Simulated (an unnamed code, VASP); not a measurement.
Two plane-wave programs on BiB2P

INCAR

```
PREC = Accurate ; ENCUT = 520
EDIFF = 1E-6 ; ISMEAR = -1
SIGMA = 0.02 ; LREAL = F
LASPH = T ; NELM = 80
ALGO = Normal ; ISIF = 2
LWAVE = F ; LCHARG = F
GGA = PE ; NBANDS = 21
```

Contents of KPOINTS:

```
regular mesh
0
Gamma
  6 6 4
```

The input POSCAR:

```
BiB2P
1.0
    3.5488836438      0.0000000000      0.0000000000
    0.0000000000      3.5488836438      0.0000000000
    0.0000000000      0.0000000000      5.1534789336
P B Bi
1 2 1
Direct
    0.0000000000      0.0000000000      0.0000000000
    0.0000000000      0.5000000000      0.7962555036
    0.5000000000      0.0000000000      0.2037444964
    0.5000000000      0.5000000000      0.5000000000
```

Input for the unnamed code:

```yaml
crystal:
  lattice:
    - [3.5488836438, 0.0, 0.0]
    - [0.0, 3.5488836438, 0.0]
    - [0.0, 0.0, 5.1534789336]
  atoms:
    - { symbol: P, position: [0.0, 0.0, 0.0] }
    - { symbol: B, position: [0.0, 0.5, 0.7962555036] }
    - { symbol: Bi, position: [0.5, 0.5, 0.5] }
    - { symbol: B, position: [0.5, 0.0, 0.2037444964] }
kpoints:
  mp_grid: { grid: [6, 6, 4] }
hamiltonian:
  xc: pbe
scf:
  occupations: { method: fermi_dirac, width: 0.02 }
  n_extra_bands: 5
output:
  forces: true
  stress: true
  eigenvalues: true
```

Alike in both runs: task single point; functional PBE; k mesh 6 × 6 × 4; occupations fermi-dirac, width 0.02 eV; no spin polarisation.

```csv
,VASP,unnamed code
version,VASP 6.6.1,unnamed code
potentials or method,"VASP PAW PBE potentials, release 64 (P, B, Bi_d)","plane waves, PAW"
plane-wave cutoff (eV),520,420
valence electrons in the cell,26,26
```

The unnamed code gave:

| Property | Result |
| --- | --- |
| pressure (GPa) | -3.1 |
| rms of the force components (eV/Å) | 0.016 |

Q: Estimate VASP's values.

A: Pressure (GPa): -3.2; rms of the force components (eV/Å): 0.014.

With one functional, cell and mesh, what is left measures potentials, basis and numerics.

Neither program's run includes spin-orbit coupling.

How long it took:

- unnamed code: 1.5 s of wall time on 2 threads of an Intel Xeon Platinum 8375C (Ice Lake), started by `dft run input.yaml --threads 2 --pin off --max-ram 2764MiB --backend cpu --events-out ev --progress --plain --runs-dir out`.

Each run was timed once on a shared host, so it is rough. A time includes anything else that the run computed. The unnamed code was a development build. These times show the scale of the cost.
